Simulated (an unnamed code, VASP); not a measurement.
**SrTiO3 in VASP and in the unnamed code**

File INCAR:

```
ALGO = Normal ; EDIFF = 1E-6
ENCUT = 520 ; GGA = PS
ISIF = 2 ; ISMEAR = 0
ISYM = 0 ; LASPH = T
LCHARG = T ; LELF = T
LREAL = F ; LVHAR = T
LWAVE = F ; NBANDS = 28
NELM = 100 ; PREC = Accurate
SIGMA = 0.02
```

File KPOINTS:

```
k-points
0
Gamma
  8 8 8
```

The input POSCAR:

```
SrTiO3
1.0
    3.9068462432      0.0000000000      0.0000000000
    0.0000000000      3.9068462432      0.0000000000
    0.0000000000      0.0000000000      3.9068462432
Sr Ti O
1 1 3
Direct
    0.5000000000      0.5000000000      0.5000000000
    0.0000000000      0.0000000000      0.0000000000
    0.5000000000      0.0000000000      0.0000000000
    0.0000000000      0.5000000000      0.0000000000
    0.0000000000      0.0000000000      0.5000000000
```

Input for the unnamed code:

```yaml
crystal:
  lattice:
    - [3.9068462432, 0.0, 0.0]
    - [0.0, 3.9068462432, 0.0]
    - [0.0, 0.0, 3.9068462432]
  atoms:
    - { symbol: Sr, position: [0.5, 0.5, 0.5] }
    - { symbol: Ti, position: [0.0, 0.0, 0.0] }
    - { symbol: O, position: [0.5, 0.0, 0.0] }
    - { symbol: O, position: [0.0, 0.5, 0.0] }
    - { symbol: O, position: [0.0, 0.0, 0.5] }
  symmetry: { detect: false }
kpoints:
  mp_grid: { grid: [8, 8, 8] }
hamiltonian:
  xc: pbesol
scf:
  occupations: { method: gaussian, width: 0.02 }
output:
  forces: true
  eigenvalues: true
  stress: true
accuracy: high
```

Alike in both runs: task single point; functional PBEsol; k mesh 8 × 8 × 8; occupations gaussian, width 0.02 eV; no spin polarisation.

```csv
,VASP,unnamed code
version,VASP 6.6.1,unnamed code
potentials or method,"VASP PAW PBE potentials, release 64 (Sr_sv, Ti_sv, O)","scalar-relativistic, plane waves, PAW"
plane-wave cutoff (eV),520,420
valence electrons in the cell,40,40
```

```csv
,VASP,unnamed code,unnamed code less VASP
gap on the k mesh at the Fermi level (eV),1.80,1.83,+0.031
pressure (GPa),-1.5,-2.2,-0.65
```

VASP's potentials were made for PBE, not for PBEsol.

Cost of the runs:

|  | VASP | unnamed code |
| --- | --- | --- |
| wall time | not given | 7.7 s |
| run on | 1 core | 2 threads |
| processor | Intel Xeon 6975P-C (Granite Rapids) | AMD EPYC 9R45 (Zen 5) |
| launch command | `mpirun -np 1 vasp_std > vasp.out` | `dft run input.yaml --threads 2 --pin off --max-ram 5120MiB --backend cpu --events-out ev --progress --plain --runs-dir out` |

Each time is that of a single run on a host shared with other jobs, which can slow it. A time includes anything else that the run computed. The unnamed code was a development build.
